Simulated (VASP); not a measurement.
# Zr3O5 (w_r1.pa) in VASP: single point with PBE

Aim: the single point of Zr3O5 (w_r1.pa) with PBE.

Program: VASP 6.6.1. These are calculated values, not measurements. Logs are shortened: lines on timing, memory, paths and dates and some standing lists are left out, and cuts for length are marked.

### 1 The cell of the first run

The cell holds a slab with vacuum, 8 atoms: a = 3.617 Å, b = 3.617 Å, c = 25.764 Å, α = 90.00°, β = 90.00°, γ = 120.00°.

### 2 Single point, PBE

The input, INCAR:

```
PREC     = Accurate       # precision mode
ENCUT    = 520            # plane-wave cutoff, eV
EDIFF    = 1E-6           # SCF threshold, eV
ISMEAR   = 0              # smearing method
SIGMA    = 0.05           # smearing width, eV
LREAL    = False          # projectors in reciprocal space
LASPH    = True           # aspherical terms in the spheres
NELM     = 120            # most SCF steps
ALGO     = Normal         # electronic algorithm
ISIF     = 2              # what is computed and relaxed
LWAVE    = False          # write WAVECAR
LCHARG   = False          # write CHGCAR
LDIPOL   = True         
IDIPOL   = 3            
DIPOL    = 0.5 0.5 0.359
GGA      = PE             # functional
NBANDS   = 43             # bands
GGA_COMPAT= False        
NELMDL   = -8
```

The input, KPOINTS:

```
Automatic mesh
0
Gamma
  12 12 1
```

The input, POSCAR:

```
Zr3O5
1.0
    3.6174700872      0.0000000000      0.0000000000
   -1.8087350436      3.1328209929      0.0000000000
    0.0000000000      0.0000000000     25.7640118183
O Zr
5 3
Direct
    1.0000000000      0.0000000000      0.2326716653
    0.3333333333      0.6666666667      0.2920683512
    0.6666666667      0.3333333333      0.3467068374
    1.0000000000      1.0000000000      0.4045718258
    0.3333333333      0.6666666667      0.4640948893
    0.6666666667      0.3333333333      0.2633451416
    0.3333333333      0.6666666667      0.3756506834
    0.0000000000      0.0000000000      0.4922130905
```

Potentials or basis: VASP PAW PBE potentials, release 64 (O, Zr_sv).

Launch:

```console
cat potpaw_PBE.64/O/POTCAR potpaw_PBE.64/Zr_sv/POTCAR > POTCAR
mpirun -np 1 vasp_std > vasp.out
```

OUTCAR:

```text
PREC = Accurate
   ENCUT = 520
   EDIFF = 1E-6
   ISMEAR = 0
   LREAL = False
   LASPH = True
   NELM = 120
   ISIF = 2
   GGA = PE
   NELMDL = -8

 ion  position               nearest neighbor table
   1  0.000  0.000  0.233-   6 2.23   6 2.23   6 2.23
   2  0.333  0.667  0.292-   7 2.15   6 2.22   6 2.22   6 2.22
   3  0.667  0.333  0.347-   6 2.15   7 2.22   7 2.22   7 2.22
   4  0.000  0.000  0.405-   7 2.22   7 2.22   7 2.22   8 2.26
   5  0.333  0.667  0.464-   8 2.21   8 2.21   8 2.21   7 2.28
   6  0.667  0.333  0.263-   3 2.15   2 2.22   2 2.22   2 2.22   1 2.23   1 2.23   1 2.23   7 3.57
                             7 3.57   7 3.57
   7  0.333  0.667  0.376-   2 2.15   4 2.22   4 2.22   4 2.22   3 2.22   3 2.22   3 2.22   5 2.28
                             6 3.57   6 3.57   6 3.57   8 3.66   8 3.66   8 3.66
   8  0.000  0.000  0.492-   5 2.21   5 2.21   5 2.21   4 2.26   7 3.66   7 3.66   7 3.66

  LATTYP: Found a hexagonal cell.
 ALAT       =     3.6174700872
 C/A-ratio  =     7.1221077707

  Lattice vectors:

 A1 = (   3.6174700872,   0.0000000000,   0.0000000000)
 A2 = (  -1.8087350436,   3.1328209929,   0.0000000000)
 A3 = (   0.0000000000,   0.0000000000,  25.7640118183)

Analysis of symmetry for initial positions (statically):
=====================================================================
 Subroutine PRICEL returns:
 Original cell was already a primitive cell.

 Routine SETGRP: Setting up the symmetry group for a
 hexagonal supercell.

 Subroutine GETGRP returns: Found  6 space group operations
 (whereof  6 operations were pure point group operations)
 out of a pool of 24 trial point group operations.

The static configuration has the point symmetry C_3v.

Analysis of symmetry for dynamics (positions and initial velocities):
=====================================================================
 Subroutine PRICEL returns:
 Original cell was already a primitive cell.

 Routine SETGRP: Setting up the symmetry group for a
 hexagonal supercell.

 Subroutine GETGRP returns: Found  6 space group operations
 (whereof  6 operations were pure point group operations)
 out of a pool of 24 trial point group operations.

The dynamic configuration has the point symmetry C_3v.

 Subroutine INISYM returns: Found  6 space group operations
 (whereof  6 operations are pure point group operations),
 and found     1 'primitive' translations

----------------------------------------------------------------------------------------

[... 113 lines left out ...]
   ISMEAR =     0;   SIGMA  =   0.05  broadening in eV -4-tet -1-fermi 0-gaus
   EFERMI_NEDOS =   21; number of points for ismear=-14 and -15
   IALGO  =     38    algorithm
   IMIX   =      4    mixing-type and parameters
     AMIX     =   0.40;   BMIX     =  1.00
     AMIX_MAG =   1.60;   BMIX_MAG =  1.00
  volume/ion in A,a.u.               =      36.50       246.30
  Fermi-wavevector in a.u.,A,eV,Ry     =   0.997252  1.884533 13.531144  0.994511
  Thomas-Fermi vector in A             =   2.129395
   LORBIT       =      0    0 simple, 1 ext, 2 COOP (PROOUT), +10 PAW based schemes
   GGA     = PE    functional components
   LHFCALC =     F    Hartree Fock is set to
   AEXX    =    0.0000 exact exchange contribution
   IVDW    =     0    specifies the selected vdW correction
   LEPSILON=     F    determine dielectric tensor
   LRPA    =     F    only Hartree local field effects (RPA)
 non-spin polarized calculation
 Gauss-broadening in eV      SIGMA  =   0.05
  energy-cutoff  :      520.00
  volume of cell :      291.98
 maximum number of plane-waves:      7895
 NGX is ok and might be reduce to    28
   NGX = 13   NGY = 13   NGZ = 95

 dipolmoment           0.000000      0.000000     -0.007654 electrons x Angstroem

 number of electron      66.0000003 magnetization

 dipolmoment           0.000000      0.000000      0.063714 electrons x Angstroem

 Free energy of the ion-electron system (eV)
  ---------------------------------------------------
  ext. energy  EPLUGINS =         0.00000000
  ---------------------------------------------------
  free energy    TOTEN  =       -73.36206038 eV

  energy without entropy =      -73.36206015  energy(sigma->0) =      -73.36206027

 E-fermi :   0.6465     XC(G=0):  -4.5632

 val. band max:        0.4944937639   @ k =   0.1667   0.1667   0.0000
 cond. band min:       0.8038861977   @ k =   0.2500   0.1667   0.0000
 fundamental gap:      0.3093924338
 Fermi energy:         0.6465165299

 k-point     1 :       0.0000    0.0000    0.0000
  band No.  band energies     occupation
      1     -50.6930      2.00000
      2     -50.6062      2.00000
      3     -50.0803      2.00000
      4     -29.0448      2.00000
      5     -28.6686      2.00000
      6     -28.5738      2.00000
[... 863 lines left out ...]
     42       3.5965      0.00000
     43       3.9947      0.00000

------------------------ aborting loop because EDIFF is reached ----------------------------------------

 vacuum level on the upper side and lower side of the slab       (xc-potential included)         0.325        -0.682

  FORCE on cell =-STRESS in cart. coord.  units (eV):
  Direction    XX          YY          ZZ          XY          YZ          ZX
  --------------------------------------------------------------------------------------
  -------------------------------------------------------------------------------------
  Total       -6.3884498     -6.3884498     -2.0739408      0.0000000      0.0000000      0.0000000
  in kB      -35.0551676    -35.0551676    -11.3802791      0.0000000      0.0000000      0.0000000
  external PRESSURE =     -27.1635381 kB  Pullay stress =       0.0000000 kB

 VOLUME and BASIS-vectors are now :
 -----------------------------------------------------------------------------
  energy-cutoff  :      520.00
  volume of cell :      291.98
      direct lattice vectors                 reciprocal lattice vectors
     3.617470087  0.000000000  0.000000000     0.276436287  0.159600565  0.000000000
    -1.808735044  3.132820993  0.000000000     0.000000000  0.319201130  0.000000000
     0.000000000  0.000000000 25.764011818     0.000000000  0.000000000  0.038813831

 POSITION                                       TOTAL-FORCE (eV/Angst)
 -----------------------------------------------------------------------------------
      0.00000      0.00000      5.99456        -0.000000      0.000000     -0.014576
     -0.00000      2.08855      7.52485        -0.000000      0.000000      0.035973
      1.80874      1.04427      8.93256         0.000000     -0.000000      0.002862
      0.00000      0.00000     10.42339        -0.000000      0.000000      0.404117
     -0.00000      2.08855     11.95695         0.000000      0.000000      1.127204
      1.80874      1.04427      6.78483         0.000000     -0.000000     -0.039844
     -0.00000      2.08855      9.67827        -0.000000     -0.000000      0.116699
      0.00000      0.00000     12.68138        -0.000000      0.000000     -1.632436
 -----------------------------------------------------------------------------------
    total drift:                               -0.000000      0.000001      0.003007

  FREE ENERGIE OF THE ION-ELECTRON SYSTEM (eV)
  ---------------------------------------------------
  free  energy   TOTEN  =       -73.3620603830 eV

  energy  without entropy=      -73.3620601520  energy(sigma->0) =      -73.36206027

 vacuum level on the upper side and lower side of the slab         5.098         4.079
```

OSZICAR:

```text
N       E                     dE             d eps       ncg     rms          rms(c)
DAV:   1     0.707348253083E+03    0.70735E+03   -0.33239E+04  1842   0.135E+03
DAV:   2    -0.121039495472E+02   -0.71945E+03   -0.70045E+03  2224   0.386E+02
DAV:   3    -0.851560452089E+02   -0.73052E+02   -0.72522E+02  2284   0.116E+02
[... 20 lines left out ...]
DAV:  24    -0.733620428891E+02   -0.23968E-04   -0.17310E-06  1492   0.371E-03    0.860E-04
DAV:  25    -0.733620532420E+02   -0.10353E-04   -0.71285E-07  1460   0.220E-03    0.628E-04
DAV:  26    -0.733620568470E+02   -0.36050E-05   -0.16669E-07  1276   0.146E-03    0.248E-04
DAV:  27    -0.733620595915E+02   -0.27445E-05   -0.18729E-07  1244   0.106E-03    0.260E-04
DAV:  28    -0.733620603830E+02   -0.79154E-06   -0.52125E-08  1108   0.579E-04
   1 F= -.73362060E+02 E0= -.73362060E+02  d E =-.230982E-06
```

Wall time 9 min (1 thread of Intel Xeon 6975P-C, shared host); peak memory 0.49 GiB.

Results:

```
Free energy            : -73.3621 eV
Largest force          : 1.632 eV/Å
Band gap on the k mesh : 0.31 eV, indirect (least direct gap 0.37 eV)
```

Forces in eV/Å, atoms in the order of the input:
```
O    0.000  0.000 -0.015
O    0.000  0.000  0.036
O    0.000  0.000  0.003
O    0.000  0.000  0.404
O    0.000  0.000  1.127
Zr   0.000  0.000 -0.040
Zr   0.000  0.000  0.117
Zr   0.000  0.000 -1.632
```
